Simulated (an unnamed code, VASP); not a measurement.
**ZnO in VASP and in the unnamed code**

```xyz
8
Lattice="3.2793 0.0000 0.0000 0.0000 5.2935 0.0000 0.0000 0.0000 5.6799" Properties=species:S:1:pos:R:3 pbc="T T T"
Zn    0.0000    0.0028    1.8933
Zn    1.6396    0.0028    4.7333
Zn    1.6396    2.6496    0.9467
Zn    0.0000    2.6496    3.7866
O     0.0000    3.2897    1.8933
O     1.6396    3.2897    4.7333
O     1.6396    0.6430    0.9467
O     0.0000    0.6430    3.7866
```

Alike in both runs: task single point; functional PBE; k mesh 8 × 6 × 6; occupations gaussian, width 0.02 eV; no spin polarisation.

```csv
,VASP,unnamed code
version,VASP 6.6.1,unnamed code
potentials or method,"VASP PAW PBE potentials, release 64 (Zn, O)","scalar-relativistic, plane waves, PAW"
plane-wave cutoff (eV),600,420
valence electrons in the cell,72,72
```

```csv
,VASP,unnamed code,unnamed code less VASP
gap on the k mesh at the Fermi level (eV),0.73,0.74,+0.016
least direct gap on the mesh (eV),0.73,0.74,+0.016
pressure (GPa),0.7,0.0,-0.66
```

How long it took:

- unnamed code: 14 s of wall time on 4 threads of an Intel Xeon at 2.7 GHz, started by `dft run input.yaml --threads 4 --pin off --max-ram 10240MiB --backend cpu --events-out ev --progress --plain --runs-dir out`.

Each run was timed once on a shared host, so it is rough. A run may also have computed things that aren't shown. The unnamed code was a development build. These times show the scale of the cost.
